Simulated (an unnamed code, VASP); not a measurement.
**One calculation of Nb2Si, two programs**

File INCAR:

```
SYSTEM = Nb2Si
PREC = Accurate
ENCUT = 600
EDIFF = 1E-6
ISMEAR = 0
SIGMA = 0.1
LREAL = .FALSE.
LASPH = .TRUE.
NELM = 80
ALGO = Normal
ISIF = 3
LWAVE = .FALSE.
LCHARG = .FALSE.
GGA = PE
IBRION = 2
NSW = 80
EDIFFG = -0.05
```

Contents of KPOINTS:

```
regular mesh
0
G
  9 9 4
  0 0 0
```

Contents of POSCAR:

```
Nb2Si
1.0
    3.2380541056      0.0000000000      0.0000000000
   -1.6190270528      2.8042371143      0.0000000000
    0.0000000000      0.0000000000      5.1466871336
Nb Si
2 1
Direct
    0.3333333333      0.6666666667      0.2528875996
    0.6666666667      0.3333333333      0.7471124004
    0.0000000000      0.0000000000      0.0000000000
```

Input for the unnamed code:

```yaml
crystal:
  lattice:
    - [3.2380541056, 0.0, 0.0]
    - [-1.6190270528, 2.8042371143, 0.0]
    - [0.0, 0.0, 5.1466871336]
  atoms:
    - { symbol: Nb, position: [0.3333333333, 0.6666666667, 0.2528875996] }
    - { symbol: Nb, position: [0.6666666667, 0.3333333333, 0.7471124004] }
    - { symbol: Si, position: [0.0, 0.0, 0.0] }
basis:
  ecutwfc: 420
kpoints:
  mp_grid: { grid: [9, 9, 4] }
hamiltonian:
  xc: pbe
scf:
  occupations: { method: gaussian, width: 0.1 }
output:
  forces: true
  stress: true
  eigenvalues: true
relax:
  adjacent_minimum: "off"
  f_tol: 0.05
  max_steps: 60
  cell: { stress_tol: 0.5 }
```

Alike in both runs: task relaxation of cell and atoms; functional PBE; k mesh 9 × 9 × 4; occupations gaussian, width 0.1 eV; no spin polarisation.

|  | VASP | unnamed code |
| --- | --- | --- |
| version | VASP 6.6.1 | unnamed code |
| potentials or method | VASP PAW PBE potentials, release 64 (Nb_sv, Si) | scalar-relativistic, plane waves, PAW |
| plane-wave cutoff (eV) | 600 | 420 |
| valence electrons in the cell | 30 | 30 |

The unnamed code gave:

| Quantity | Value |
| --- | --- |
| gap on the k mesh at the Fermi level, each at its own relaxed structure (eV) | none |
| relaxed volume (Å³/atom) | 17.78 |
| relaxed length of the cell vector where the two differ most in proportion (Å) | 3.379 |

Estimate VASP's values.

gap on the k mesh at the Fermi level, each at its own relaxed structure (eV): none; relaxed volume (Å³/atom): 17.74; relaxed length of the cell vector where the two differ most in proportion (Å): 3.374.

A gap of «none» marks a metal or a gap that the smearing closes.

Cost of the runs:

|  | unnamed code | VASP |
| --- | --- | --- |
| wall time | 6.1 s | not given |
| run on | 1 thread | 1 core |
| processor | not recorded | Intel Xeon 6975P-C (Granite Rapids) |
| launch command | `dft run input.yaml --threads 1 --pin off --max-ram 1331MiB --backend cpu --events-out ev --progress --plain --runs-dir out` | `mpirun -np 1 vasp_std > vasp.out` |

Each run was timed once on a host shared with other jobs, which can slow it. The unnamed code's time covers its whole relaxation, of 7 steps. The unnamed code was a development build. These times show the scale of the cost.
